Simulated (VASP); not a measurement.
# Al16Zn8O33 (a cell with a defect) in VASP: single point with PBEsol

Aim: the single point of Al16Zn8O33 (a cell with a defect) with PBEsol.

Program: VASP 6.6.1. These are calculated values, not measurements. Logs are shortened: lines on timing, memory, paths and dates and some standing lists are left out, and cuts for length are marked.

## (1) The cell of the first run

The cell holds a defect, 57 atoms: a = 8.091 Å, b = 8.091 Å, c = 8.091 Å, α = 90.00°, β = 90.00°, γ = 90.00°.

## (2) Single point, PBEsol

The input, INCAR:

```
ALGO = Normal
EDIFF = 1E-6
ENCUT = 520
GGA = PS
GGA_COMPAT = F
ISIF = 2
ISMEAR = -1
ISYM = 0
LASPH = T
LCHARG = F
LREAL = Auto
LWAVE = F
NBANDS = 205
NELM = 120
PREC = Accurate
SIGMA = 0.05
```

The input, KPOINTS:

```
Automatic mesh
0
Gamma
  1 1 1
  0.25 0.25 0.25
```

The input, POSCAR:

```
Al16Zn8O33
1.0
    8.0908070000      0.0000000000      0.0000000000
    0.0000000000      8.0908070000      0.0000000000
    0.0000000000      0.0000000000      8.0908070000
Zn Al O
8 16 33
Direct
    0.8528750000      0.3437990000      0.4064330000
    0.3717890000      0.8703380000      0.3744960000
    0.3718450000      0.3756400000      0.8797560000
    0.1255400000      0.1328160000      0.1273600000
    0.8674950000      0.8772560000      0.8727730000
    0.6281680000      0.6244090000      0.1260320000
    0.6235080000      0.1191730000      0.6315530000
    0.1256050000      0.6232730000      0.6178660000
    0.4974390000      0.9982800000      0.0033130000
    0.7469740000      0.2516000000      0.9987340000
    0.7462920000      0.0026640000      0.2513990000
    0.9932090000      0.5062690000      0.9861110000
    0.2468660000      0.7483690000      0.0020030000
    0.0013000000      0.9958300000      0.5049890000
    0.5011870000      0.4975050000      0.5047110000
    0.2550130000      0.2444610000      0.5059400000
    0.2609580000      0.4937420000      0.2566640000
    0.5012550000      0.2457470000      0.2529360000
    0.7468930000      0.7516380000      0.4987110000
    0.2487940000      0.9955050000      0.7549400000
    0.7462510000      0.4990310000      0.7477120000
    0.9932920000      0.7643430000      0.2441350000
    0.0013450000      0.2455010000      0.7545900000
    0.4973950000      0.7471100000      0.7521170000
    0.5116200000      0.0112330000      0.2383610000
    0.7331070000      0.2346970000      0.2360750000
    0.5121300000      0.2355250000      0.0157200000
    0.7332590000      0.0158230000      0.0144400000
    0.9407390000      0.5451260000      0.2054950000
    0.2261470000      0.7279000000      0.2398520000
    0.0135110000      0.7446750000      0.0058290000
    0.2262710000      0.5104430000      0.0223960000
    0.0148370000      0.0094140000      0.7411110000
    0.2377770000      0.2317940000      0.7420590000
    0.0181900000      0.2252180000      0.5253220000
    0.2379520000      0.0082990000      0.5185030000
    0.2745300000      0.2545030000      0.2702370000
    0.4903390000      0.4842210000      0.2660870000
    0.4920470000      0.2603040000      0.4900970000
    0.2745340000      0.4801610000      0.4960540000
    0.5116120000      0.5123020000      0.7392570000
    0.7330190000      0.7358050000      0.7344800000
    0.5120600000      0.7347270000      0.5149350000
    0.7332320000      0.5142700000      0.5155720000
    0.7548150000      0.7753650000      0.2637320000
    0.9848780000      0.9925260000      0.2653380000
    0.9830290000      0.7627890000      0.4824520000
    0.7645490000      0.9876800000      0.4890800000
    0.7647530000      0.2615170000      0.7627210000
    0.9848980000      0.4850130000      0.7578220000
    0.9830890000      0.2678330000      0.9875730000
    0.7547360000      0.4864980000      0.9749580000
    0.2624750000      0.7595040000      0.7658980000
    0.4842510000      0.9822770000      0.7680540000
    0.4823220000      0.7607240000      0.9896040000
    0.2623230000      0.9845690000      0.9910380000
    0.0457250000      0.4452960000      0.3051470000
```

Potentials or basis: VASP PAW PBE potentials, release 64 (Zn, Al, O).

Started as:

```console
cat potpaw_PBE.64/Zn/POTCAR potpaw_PBE.64/Al/POTCAR potpaw_PBE.64/O/POTCAR > POTCAR
mpirun -np 1 vasp_std > vasp.out
```

OUTCAR:

```text
EDIFF = 1E-6
   ENCUT = 520
   GGA = PS
   ISIF = 2
   ISMEAR = -1
   ISYM = 0
   LASPH = T
   LREAL = Auto
   NELM = 120
   PREC = Accurate

 ion  position               nearest neighbor table
   1  0.853  0.344  0.406-  26 1.90  44 1.90  35 1.91  57 1.94  29 2.41  11 3.15  21 3.15  14 3.16
                            23 3.16  18 3.20  15 3.21
   2  0.372  0.870  0.374-  36 1.94  43 1.94  25 1.95  30 1.98
   3  0.372  0.376  0.880-  34 1.94  27 1.95  41 1.95  32 1.98
   4  0.126  0.133  0.127-  37 1.94  51 1.95  46 1.96  56 1.97
   5  0.867  0.877  0.873-  33 1.92  31 1.92  42 1.94  28 1.94
   6  0.628  0.624  0.126-  45 1.94  52 1.95  38 1.95  55 1.96
   7  0.624  0.119  0.632-  54 1.93  39 1.94  49 1.94  48 1.94
   8  0.126  0.623  0.618-  40 1.94  47 1.95  50 1.96  53 1.97
   9  0.497  0.998  0.003-  25 1.91  56 1.91  54 1.91  28 1.92  27 1.93  55 1.93  11 2.84  20 2.84
                            18 2.84  13 2.86  24 2.87  10 2.88
  10  0.747  0.252  0.999-  27 1.91  52 1.91  28 1.92  49 1.92  51 1.92  26 1.93  21 2.85  23 2.85
                            18 2.86  12 2.87  11 2.87   9 2.88
  11  0.746  0.003  0.251-  45 1.84  26 1.88  25 1.90  28 1.92  48 1.93  46 1.94  22 2.78  18 2.79
                             9 2.84  19 2.85  10 2.87  14 2.91   1 3.15
  12  0.993  0.506  0.986-  29 1.85  50 1.86  32 1.91  51 1.93  52 1.94  31 1.94  57 2.66  21 2.78
                            23 2.82  13 2.84  10 2.87  22 2.95  17 3.08
[... 13 lines left out ...]
                            15 2.86  22 2.87  21 2.87  24 2.88
  20  0.249  0.996  0.755-  33 1.90  54 1.91  53 1.91  56 1.92  34 1.92  36 1.92  13 2.83  24 2.84
                             9 2.84  14 2.85  23 2.85  16 2.85
  21  0.746  0.499  0.748-  52 1.84  44 1.89  41 1.90  42 1.92  49 1.93  50 1.94  12 2.78  15 2.79
                            24 2.84  10 2.85  19 2.87  23 2.91   1 3.15
  22  0.993  0.764  0.244-  29 1.85  46 1.86  30 1.91  47 1.93  45 1.94  31 1.94  57 2.66  11 2.78
                            14 2.82  13 2.84  19 2.87  12 2.95  17 3.08
  23  0.001  0.246  0.755-  35 1.87  51 1.90  33 1.92  34 1.92  49 1.92  50 1.94  12 2.82  20 2.85
                            10 2.85  14 2.86  16 2.87  21 2.91   1 3.16
  24  0.497  0.747  0.752-  41 1.91  53 1.91  54 1.91  42 1.91  43 1.93  55 1.93  21 2.84  20 2.84
                            15 2.84  13 2.86   9 2.87  19 2.88
  25  0.512  0.011  0.238-  11 1.90  18 1.90   9 1.91   2 1.95
  26  0.733  0.235  0.236-  18 1.88  11 1.88   1 1.90  10 1.93
  27  0.512  0.236  0.016-  10 1.91  18 1.92   9 1.93   3 1.95
  28  0.733  0.016  0.014-  10 1.92   9 1.92  11 1.92   5 1.94
  29  0.941  0.545  0.205-  57 1.42  22 1.85  12 1.85   1 2.41  17 2.66
  30  0.226  0.728  0.240-  22 1.91  17 1.92  13 1.94   2 1.98
  31  0.014  0.745  0.006-  13 1.89   5 1.92  22 1.94  12 1.94
  32  0.226  0.510  0.022-  12 1.91  17 1.92  13 1.94   3 1.98
  33  0.015  0.009  0.741-  20 1.90  23 1.92  14 1.92   5 1.92
  34  0.238  0.232  0.742-  20 1.92  16 1.92  23 1.92   3 1.94
  35  0.018  0.225  0.525-  23 1.87  14 1.87   1 1.91  16 1.93
[... 19 lines left out ...]
  55  0.482  0.761  0.990-  13 1.91  24 1.93   9 1.93   6 1.96
[... 202 lines left out ...]
   EMIN   =  10.00;   EMAX   =-10.00  energy-range for DOS
   EFERMI =   0.00;   METHOD = LEGACY
   ISMEAR =    -1;   SIGMA  =   0.05  broadening in eV -4-tet -1-fermi 0-gaus
   EFERMI_NEDOS =   21; number of points for ismear=-14 and -15
   IALGO  =     38    algorithm
   IMIX   =      4    mixing-type and parameters
     AMIX     =   0.40;   BMIX     =  1.00
     AMIX_MAG =   1.60;   BMIX_MAG =  1.00
  volume/ion in A,a.u.               =       9.29        62.70
  Fermi-wavevector in a.u.,A,eV,Ry     =   1.415006  2.673974 27.242166  2.002243
  Thomas-Fermi vector in A             =   2.536490
   LORBIT       =      0    0 simple, 1 ext, 2 COOP (PROOUT), +10 PAW based schemes
   GGA     = PS    functional components
   LHFCALC =     F    Hartree Fock is set to
   AEXX    =    0.0000 exact exchange contribution
   IVDW    =     0    specifies the selected vdW correction
   LEPSILON=     F    determine dielectric tensor
   LRPA    =     F    only Hartree local field effects (RPA)
 non-spin polarized calculation
  energy-cutoff  :      520.00
  volume of cell :      529.63
 maximum number of plane-waves:     14300
   NGX = 31   NGY = 31   NGZ = 31

 number of electron     342.0000010 magnetization

 Free energy of the ion-electron system (eV)
  ---------------------------------------------------
  ext. energy  EPLUGINS =         0.00000000
  ---------------------------------------------------
  free energy    TOTEN  =      -398.34200286 eV

  energy without entropy =     -398.34200286  energy(sigma->0) =     -398.34200286

 E-fermi :   6.0894     XC(G=0): -11.7599

 val. band max:        4.8584703791   @ k =   0.2500  -0.2500   0.2500
 cond. band min:       9.2288347891   @ k =   0.2500  -0.2500   0.2500
 fundamental gap:      4.3703644099
 Fermi energy:         6.0893879393

 k-point     1 :       0.2500    0.2500    0.2500
  band No.  band energies     occupation
      1     -17.2953      2.00000
      2     -14.5630      2.00000
      3     -14.2557      2.00000
      4     -14.2397      2.00000
      5     -14.0663      2.00000
      6     -13.7432      2.00000
[... 733 lines left out ...]
    182      12.4648      0.00000
    183      12.5021      0.00000
 [bands above 183 left out]

------------------------ aborting loop because EDIFF is reached ----------------------------------------

  FORCE on cell =-STRESS in cart. coord.  units (eV):
  Direction    XX          YY          ZZ          XY          YZ          ZX
  --------------------------------------------------------------------------------------
  -------------------------------------------------------------------------------------
  Total       14.6860807     12.9957530     12.8894577     -5.7606686     -3.6296547      5.9419448
  in kB       44.4263843     39.3130291     38.9914786    -17.4264107    -10.9799503     17.9747838
  external PRESSURE =      40.9102973 kB  Pullay stress =       0.0000000 kB

 VOLUME and BASIS-vectors are now :
 -----------------------------------------------------------------------------
  energy-cutoff  :      520.00
  volume of cell :      529.63
      direct lattice vectors                 reciprocal lattice vectors
     8.090807000  0.000000000  0.000000000     0.123597065  0.000000000  0.000000000
     0.000000000  8.090807000  0.000000000     0.000000000  0.123597065  0.000000000
     0.000000000  0.000000000  8.090807000     0.000000000  0.000000000  0.123597065

 POSITION                                       TOTAL-FORCE (eV/Angst)
 -----------------------------------------------------------------------------------
      6.90045      2.78161      3.28837        -0.022158     -0.008067      0.015623
      3.00807      7.04174      3.02997         0.006887      0.004322     -0.002730
      3.00853      3.03923      7.11794         0.005810      0.018143      0.014033
      1.01572      1.07459      1.03045        -0.005504     -0.007536     -0.007690
      7.01873      7.09771      7.06144        -0.005269      0.011063      0.006975
      5.08239      5.05197      1.01970         0.000395     -0.013017      0.000949
[... 49 lines left out ...]
      2.12240      7.96596      8.01830         0.035380     -0.020532     -0.023300
      0.36995      3.60280      2.46889         0.203540     -0.107047      0.103082
 -----------------------------------------------------------------------------------
    total drift:                               -0.026299     -0.001426      0.000500

  FREE ENERGIE OF THE ION-ELECTRON SYSTEM (eV)
  ---------------------------------------------------
  free  energy   TOTEN  =      -398.3420028578 eV

  energy  without entropy=     -398.3420028577  energy(sigma->0) =     -398.34200286
```

It took 21 min on 1 thread of Oxide Virtual Turin-like, shared host; peak memory 0.63 GiB.

Results:

| Quantity | Value |
| --- | --- |
| Free energy | -398.3420 eV |
| Pressure | 4.1 GPa |
| Largest force | 0.256 eV/Å |
| Band gap on the k mesh | 4.37 eV |

Forces on the atoms (eV/Å):
```
Zn  -0.022 -0.008  0.016
Zn   0.007  0.004 -0.003
Zn   0.006  0.018  0.014
Zn  -0.006 -0.008 -0.008
Zn  -0.005  0.011  0.007
Zn   0.000 -0.013  0.001
Zn  -0.007 -0.012 -0.004
Zn  -0.010 -0.003 -0.011
Al  -0.003  0.003  0.005
Al  -0.001  0.006  0.003
Al   0.004  0.003  0.000
Al   0.006  0.005  0.004
Al  -0.005 -0.003  0.006
Al   0.001  0.009 -0.004
Al   0.015  0.000 -0.009
Al  -0.016  0.001 -0.006
Al  -0.006  0.002 -0.010
Al  -0.001  0.002 -0.002
Al   0.001 -0.002 -0.009
Al  -0.003  0.006 -0.007
Al   0.011 -0.005 -0.014
Al  -0.004  0.001 -0.006
Al  -0.004  0.000 -0.006
Al   0.001  0.002 -0.004
O    0.026  0.027 -0.054
O   -0.023 -0.020 -0.040
O    0.026 -0.048  0.034
O   -0.045  0.026  0.033
O   -0.161  0.125 -0.154
O   -0.017 -0.021 -0.011
O    0.050 -0.049  0.032
O   -0.035  0.018  0.022
O    0.041  0.020 -0.039
O   -0.019 -0.029 -0.019
O    0.047 -0.048  0.025
O   -0.046  0.022  0.040
O    0.026  0.021  0.032
O   -0.014 -0.027  0.043
O   -0.026  0.045 -0.036
O    0.020 -0.022 -0.027
O    0.020  0.014 -0.038
O   -0.016 -0.022 -0.023
O    0.028 -0.044  0.033
O   -0.049  0.043  0.031
O    0.023  0.028  0.030
O   -0.033 -0.024  0.043
O   -0.017  0.043 -0.022
O    0.042 -0.025 -0.034
O    0.020  0.018  0.020
O   -0.030 -0.022  0.040
O   -0.025  0.045 -0.032
O    0.035 -0.008 -0.005
O    0.013  0.016  0.019
O   -0.033 -0.031  0.049
O   -0.028  0.039 -0.023
O    0.035 -0.021 -0.023
O    0.204 -0.107  0.103
```

Caveat: the PAW data sets were made with another functional, which shifts forces and pressure a little.
